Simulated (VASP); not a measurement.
# Cd2Se3 (Cmmm) in VASP: single point with PBE

Aim: the single point of Cd2Se3 with PBE.

All numbers are computed with VASP 6.6.1; they aren't measurements. Logs are shortened: lines on timing, memory, paths and dates and some standing lists are left out, and cuts for length are marked.

## (1) The cell of the first run

Symmetry: Cmmm, No. 65, orthorhombic system. Conventional cell: a = 5.534 Å, b = 10.059 Å, c = 5.494 Å, α = 90.00°, β = 90.00°, γ = 90.00°. Cd (site symmetry 2/m) has 2 Cd at 2.77 Å and 4 Se at 3.08 Å within 3.6 Å. Within 3.5 Å of Se (site symmetry m2m) lie 3 Se at 2.64 to 2.78 Å and 4 Cd at 3.08 Å. Within 3.5 Å of Se (site symmetry mmm) lie 2 Se at 2.64 Å.

The cell was generated, and may not be a known phase.

## (2) Single point, PBE

INCAR

```
  PREC = Accurate
  ENCUT = 500
  EDIFF = 1E-6
  ISMEAR = 0
  SIGMA = 0.2
  LREAL = F
  LASPH = T
  NELM = 120
  ALGO = Normal
  ISIF = 2
  LWAVE = F
  LCHARG = T
  GGA = PE
  LELF = T
  LVHAR = T
  NBANDS = 29
  GGA_COMPAT = F
```

KPOINTS

```
regular mesh
0
Gamma
  4 4 3
```

POSCAR

```
Cd2Se3
1.0
    2.7668452763     -5.0294662567      0.0000000000
    2.7668452763      5.0294662567      0.0000000000
    0.0000000000      0.0000000000      5.4939610212
Cd Se
2 3
Direct
    0.0000000000      0.5000000000      0.0000000000
    0.5000000000      0.0000000000      0.0000000000
    0.2373293232      0.7626706768      0.5000000000
    0.7626706768      0.2373293232      0.5000000000
    0.5000000000      0.5000000000      0.5000000000
```

Potentials or basis: VASP PAW PBE potentials, release 64 (Cd, Se).

Started as:

```
> cat potpaw_PBE.64/Cd/POTCAR potpaw_PBE.64/Se/POTCAR > POTCAR
> mpirun -np 1 vasp_std > vasp.out
```

OUTCAR:

```text
PREC = Accurate
   ENCUT = 500
   EDIFF = 1E-6
   ISMEAR = 0
   LREAL = F
   LASPH = T
   NELM = 120
   ISIF = 2
   GGA = PE

 ion  position               nearest neighbor table
   1  0.000  0.500  0.000-   2 2.77   2 2.77   4 3.08   3 3.08   4 3.08   3 3.08
   2  0.500  0.000  0.000-   1 2.77   1 2.77   4 3.08   3 3.08   4 3.08   3 3.08
   3  0.237  0.763  0.500-   5 2.64   4 2.78   4 2.78   1 3.08   1 3.08   2 3.08   2 3.08
   4  0.763  0.237  0.500-   5 2.64   3 2.78   3 2.78   1 3.08   1 3.08   2 3.08   2 3.08
   5  0.500  0.500  0.500-   3 2.64   4 2.64

  LATTYP: Found a base centered orthorhombic cell.
 ALAT       =     5.5336905526
 B/A-ratio  =     1.8177620194
 C/A-ratio  =     0.9928204277

  Lattice vectors:

 A1 = (   2.7668452763,  -5.0294662567,   0.0000000000)
 A2 = (   2.7668452763,   5.0294662567,   0.0000000000)
 A3 = (   0.0000000000,   0.0000000000,   5.4939610212)

Analysis of symmetry for initial positions (statically):
=====================================================================
 Subroutine PRICEL returns:
 Original cell was already a primitive cell.

 Routine SETGRP: Setting up the symmetry group for a
 base centered orthorhombic supercell.

 Subroutine GETGRP returns: Found  8 space group operations
 (whereof  8 operations were pure point group operations)
 out of a pool of  8 trial point group operations.

The static configuration has the point symmetry D_2h.

Analysis of symmetry for dynamics (positions and initial velocities):
=====================================================================
 Subroutine PRICEL returns:
 Original cell was already a primitive cell.

 Routine SETGRP: Setting up the symmetry group for a
 base centered orthorhombic supercell.

 Subroutine GETGRP returns: Found  8 space group operations
 (whereof  8 operations were pure point group operations)
 out of a pool of  8 trial point group operations.

The dynamic configuration has the point symmetry D_2h.

 Subroutine INISYM returns: Found  8 space group operations
 (whereof  8 operations are pure point group operations),
 and found     1 'primitive' translations

----------------------------------------------------------------------------------------

                                     Primitive cell

  volume of cell :     152.9052

  direct lattice vectors                    reciprocal lattice vectors
     2.766845276 -5.029466257  0.000000000     0.180711225 -0.099414128  0.000000000
     2.766845276  5.029466257  0.000000000     0.180711225  0.099414128  0.000000000
     0.000000000  0.000000000  5.493961021     0.000000000  0.000000000  0.182018037

  length of vectors
     5.740292990  5.740292990  5.493961021     0.206251583  0.206251583  0.182018037

  position of ions in fractional coordinates (direct lattice)
     0.000000000  0.500000000  0.000000000
     0.500000000  0.000000000  0.000000000
     0.237329323  0.762670677  0.500000000
     0.762670677  0.237329323  0.500000000
     0.500000000  0.500000000  0.500000000

  ion indices of the primitive-cell ions
   primitive index   ion index
                 1           1
                 2           2
                 3           3
                 4           4
                 5           5

----------------------------------------------------------------------------------------

 KPOINTS: regular mesh

Automatic generation of k-mesh.
 Grid dimensions read from file:
 generate k-points for:    4    4    3

 Generating k-lattice:

  Cartesian coordinates                     Fractional coordinates (reciprocal lattice)
     0.045177806 -0.024853532  0.000000000     0.250000000  0.000000000  0.000000000
     0.045177806  0.024853532  0.000000000     0.000000000  0.250000000  0.000000000
     0.000000000  0.000000000  0.060672679     0.000000000  0.000000000  0.333333333

  Length of vectors
     0.051562896  0.051562896  0.060672679

  Shift w.r.t. Gamma in fractional coordinates (k-lattice)
     0.000000000  0.000000000  0.000000000

 Subroutine IBZKPT returns following result:
 ===========================================

 Found     14 irreducible k-points:

 Following reciprocal coordinates:
            Coordinates               Weight
  0.000000  0.000000  0.000000      1.000000
  0.250000  0.000000  0.000000      4.000000
  0.500000  0.000000  0.000000      2.000000
  0.250000  0.250000  0.000000      2.000000
  0.500000  0.250000  0.000000      4.000000
 -0.250000  0.250000  0.000000      2.000000
  0.500000  0.500000  0.000000      1.000000
  0.000000  0.000000  0.333333      2.000000
  0.250000  0.000000  0.333333      8.000000
  0.500000  0.000000  0.333333      4.000000
  0.250000  0.250000  0.333333      4.000000
  0.500000  0.250000  0.333333      8.000000
 -0.250000  0.250000  0.333333      4.000000
  0.500000  0.500000  0.333333      2.000000
   k-points           NKPTS =     14   k-points in BZ     NKDIM =     14   number of bands    NBANDS=     29
   number of dos      NEDOS =    301   number of ions     NIONS =      5
   total plane-waves  NPLWV =  70560
   dimension x,y,z NGX =    42 NGY =   42 NGZ =   40
   dimension x,y,z NGXF=    84 NGYF=   84 NGZF=   80
   ions per type =               2   3
   NGX,Y,Z   is equivalent  to a cutoff of  12.16, 12.16, 12.10 a.u.
   NGXF,Y,Z  is equivalent  to a cutoff of  24.33, 24.33, 24.21 a.u.
 SYSTEM =  unknown system
   PREC   = accura    normal or accurate (medium, high low for compatibility)
   ISTART =      0    job   : 0-new  1-cont  2-samecut
   ICHARG =      2    charge: 1-file 2-atom 10-const
   ISPIN  =      1    spin polarized calculation?
   LNONCOLLINEAR =      F non collinear calculations
   LSORBIT =      F    spin-orbit coupling
   LASPH  =      T    aspherical Exc in radial PAW
   ENCUT  =  500.0 eV  36.75 Ry    6.06 a.u.  10.47 10.47 10.02*2*pi/ulx,y,z
   NELM   =    120;   NELMIN=  2; NELMDL= -5     # of ELM steps
   EDIFF  = 0.1E-05   stopping-criterion for ELM
   LREAL  =      F    real-space projection
   EDIFFG = 0.1E-04   stopping-criterion for IOM
   NSW    =      0    number of steps for IOM
   IBRION =     -1    ionic relax: 0-MD 1-quasi-New 2-CG
   NFREE  =      0    steps in history (QN), initial steepest desc. (CG)
   ISIF   =      2    stress and relaxation
   ISYM   =      2    0-nonsym 1-usesym 2-fastsym
   POTIM  = 0.5000    time-step for ionic-motion
   TEBEG  =    0.0;   TEEND  =   0.0 temperature during run
   PSTRESS=    0.0 pullay stress
   NELECT =      42.0000    total number of electrons
   NUPDOWN=      -1.0000    fix difference up-down
   EMIN   =  10.00;   EMAX   =-10.00  energy-range for DOS
   EFERMI =   0.00;   METHOD = LEGACY
   ISMEAR =     0;   SIGMA  =   0.20  broadening in eV -4-tet -1-fermi 0-gaus
   EFERMI_NEDOS =   21; number of points for ismear=-14 and -15
   IALGO  =     38    algorithm
   IMIX   =      4    mixing-type and parameters
     AMIX     =   0.40;   BMIX     =  1.00
     AMIX_MAG =   1.60;   BMIX_MAG =  1.00
  volume/ion in A,a.u.               =      30.58       206.37
  Fermi-wavevector in a.u.,A,eV,Ry     =   1.064185  2.011018 15.408459  1.132490
  Thomas-Fermi vector in A             =   2.199695
   LORBIT       =      0    0 simple, 1 ext, 2 COOP (PROOUT), +10 PAW based schemes
   GGA     = PE    functional components
   LHFCALC =     F    Hartree Fock is set to
   AEXX    =    0.0000 exact exchange contribution
   IVDW    =     0    specifies the selected vdW correction
   LEPSILON=     F    determine dielectric tensor
   LRPA    =     F    only Hartree local field effects (RPA)
 non-spin polarized calculation
 Gauss-broadening in eV      SIGMA  =   0.20
  energy-cutoff  :      500.00
  volume of cell :      152.91
 maximum number of plane-waves:      3894
 NGX is ok and might be reduce to    42

 number of electron      41.9999999 magnetization

 Free energy of the ion-electron system (eV)
  ---------------------------------------------------
  ext. energy  EPLUGINS =         0.00000000
  ---------------------------------------------------
  free energy    TOTEN  =       -10.90313552 eV

  energy without entropy =      -10.82711981  energy(sigma->0) =      -10.86512766

 E-fermi :   1.1126     XC(G=0):  -8.5390

 val. band max:        1.1076188985   @ k =   0.5000   0.2500   0.3333
 cond. band min:       1.6269304593   @ k =   0.2500   0.2500   0.3333
 fundamental gap:      0.5193115608
 Fermi energy:         1.1125784338

 k-point     1 :       0.0000    0.0000    0.0000
  band No.  band energies     occupation
      1     -13.3020      2.00000
      2     -10.4796      2.00000
      3      -9.8553      2.00000
      4      -8.3549      2.00000
      5      -7.8620      2.00000
      6      -7.7137      2.00000
[... 21 lines left out ...]
     28       6.9896      0.00000
     29       7.0906      0.00000

 k-point     2 :       0.2500    0.0000    0.0000
  band No.  band energies     occupation
      1     -13.0353      2.00000
      2     -11.1463      2.00000
      3      -9.8455      2.00000
      4      -8.0973      2.00000
      5      -7.7371      2.00000
      6      -7.6000      2.00000
[... 21 lines left out ...]
     28       6.6451      0.00000
     29       7.6607      0.00000

 k-point     3 :       0.5000    0.0000    0.0000
  band No.  band energies     occupation
      1     -12.4403      2.00000
      2     -12.0379      2.00000
      3      -9.8773      2.00000
      4      -7.4680      2.00000
      5      -7.4677      2.00000
      6      -7.4090      2.00000
[... 21 lines left out ...]
     28       8.0453      0.00000
     29       8.2709      0.00000

 k-point     4 :       0.2500    0.2500    0.0000
  band No.  band energies     occupation
      1     -12.4511      2.00000
      2     -12.0208      2.00000
      3      -9.8902      2.00000
      4      -7.4694      2.00000
      5      -7.4663      2.00000
      6      -7.4098      2.00000
[... 277 lines left out ...]
     28       6.4400      0.00000
     29       8.1055      0.00000

 k-point    13 :      -0.2500    0.2500    0.3333
  band No.  band energies     occupation
      1     -13.0933      2.00000
      2     -11.0020      2.00000
      3      -9.7027      2.00000
      4      -8.3598      2.00000
      5      -7.7154      2.00000
      6      -7.5765      2.00000
[... 21 lines left out ...]
     28       6.9233      0.00000
     29       7.9791      0.00000

 k-point    14 :       0.5000    0.5000    0.3333
  band No.  band energies     occupation
      1     -12.8978      2.00000
      2     -11.3963      2.00000
      3      -9.6595      2.00000
      4      -8.3596      2.00000
      5      -7.7114      2.00000
      6      -7.5719      2.00000
[... 21 lines left out ...]
     28       6.8583      0.00000
     29       7.8290      0.00000

------------------------ aborting loop because EDIFF is reached ----------------------------------------

  FORCE on cell =-STRESS in cart. coord.  units (eV):
  Direction    XX          YY          ZZ          XY          YZ          ZX
  --------------------------------------------------------------------------------------
  -------------------------------------------------------------------------------------
  Total        0.3725622     -0.0426044     -0.2022302      0.0000000      0.0000000      0.0000000
  in kB        3.9037956     -0.4464194     -2.1190156      0.0000000      0.0000000      0.0000000
  external PRESSURE =       0.4461202 kB  Pullay stress =       0.0000000 kB

 VOLUME and BASIS-vectors are now :
 -----------------------------------------------------------------------------
  energy-cutoff  :      500.00
  volume of cell :      152.91
      direct lattice vectors                 reciprocal lattice vectors
     2.766845276 -5.029466257  0.000000000     0.180711225 -0.099414128  0.000000000
     2.766845276  5.029466257  0.000000000     0.180711225  0.099414128  0.000000000
     0.000000000  0.000000000  5.493961021     0.000000000  0.000000000  0.182018037

 POSITION                                       TOTAL-FORCE (eV/Angst)
 -----------------------------------------------------------------------------------
      1.38342      2.51473      0.00000        -0.000000      0.000000      0.000000
      1.38342     -2.51473      0.00000        -0.000000      0.000000      0.000000
      2.76685      2.64219      2.74698        -0.000000     -0.005050      0.000000
      2.76685     -2.64219      2.74698        -0.000000      0.005050     -0.000000
      2.76685      0.00000      2.74698         0.000000      0.000000      0.000000
 -----------------------------------------------------------------------------------
    total drift:                                0.000000      0.000000     -0.000000

  FREE ENERGIE OF THE ION-ELECTRON SYSTEM (eV)
  ---------------------------------------------------
  free  energy   TOTEN  =       -10.9031355210 eV

  energy  without entropy=      -10.8271198081  energy(sigma->0) =      -10.86512766
```

Wall time 86 s (1 thread of Intel Xeon 8481C, shared host); peak memory 0.26 GiB.

Results:

* Free energy: -10.9031 eV
* Pressure: 0.0 GPa
* Largest force: 0.005 eV/Å
* Band gap on the k mesh: zero (bands 21 and 22 overlap by 0.96 eV)

Forces in eV/Å, atoms in the order of the input:
```
Cd   0.000  0.000  0.000
Cd   0.000  0.000  0.000
Se   0.000 -0.005  0.000
Se   0.000  0.005  0.000
Se   0.000  0.000  0.000
```

Stress tensor (GPa, compression positive):
```
 0.39  0.00  0.00
 0.00 -0.04  0.00
 0.00  0.00 -0.21
```

Levels at points of the mesh, in eV from the Fermi level:
```tsv
k point	band 19	band 20	band 21	band 22	band 23	band 24
(0.00, 0.00, 0.00)	-0.78	-0.77	-0.20	1.41	3.02	3.14
(0.50, 0.00, 0.00)	-1.48	-1.46	-1.06	-0.45	-0.29	2.99
(0.50, 0.50, 0.00)	-1.39	-0.19	-0.11	1.18	1.53	2.49
```

Caveat: the k points lie up to 0.38 Å⁻¹ apart, too coarse for converged energies and pressures of a metal.

The gap in the log of VASP goes by the Fermi energy; the results here count the filled bands.